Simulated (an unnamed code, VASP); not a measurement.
Two plane-wave programs on NbPdSe4

```
Nb Pd Se
1.0
     3.61296    0.00000    0.00000
    -1.80648    3.12892    0.00000
     0.00000    0.00000   13.67705
Nb Pd Se
1 1 4
Direct
  0.00000 0.00000 0.50000
  0.00000 0.00000 0.00000
  0.33333 0.66667 0.87803
  0.33333 0.66667 0.37132
  0.66667 0.33333 0.62868
  0.66667 0.33333 0.12197
```

Change from the starting cell: species swapped into the ZrTaTe4 type (P-3m1, No. 164).

Alike in both runs: task single point; functional PBE; k mesh 6 × 6 × 2; occupations gaussian, width 0.1 eV; no spin polarisation.

```csv
,VASP,unnamed code
version,VASP 6.6.1,unnamed code
potentials or method,"VASP PAW PBE potentials, release 64 (Nb_sv, Pd, Se)","scalar-relativistic, plane waves, PAW"
plane-wave cutoff (eV),520,420
valence electrons in the cell,47,95
```

```csv
,VASP,unnamed code,unnamed code less VASP
gap on the k mesh at the Fermi level (eV),none,none,-
pressure (GPa),-8.5,-8.5,+0.03
"traceless stress, the component that is largest in VASP (GPa)",-3.17,-3.20,-0.034
rms of the force components (eV/Å),0.761,0.762,+0.0016
```

Atom by atom the forces differ by 0.003 eV/Å (rms over components). A gap of «none» marks a metal or a gap that the smearing closes. VASP's potentials hold 47 valence electrons a cell and the unnamed code's 95, so a difference there can come from the potentials and not from the codes.

Cost of the runs:

- unnamed code: 4.5 s of wall time on 1 thread of an AMD EPYC 7R43 (Zen 3), started by `dft run input.yaml --threads 1 --pin off --max-ram 2560MiB --backend cpu --events-out ev --progress --plain --runs-dir out`.

Each time is that of a single run on a shared host, so it is rough. A time includes anything else that the run computed. The unnamed code was a development build. These times show the scale of the cost.
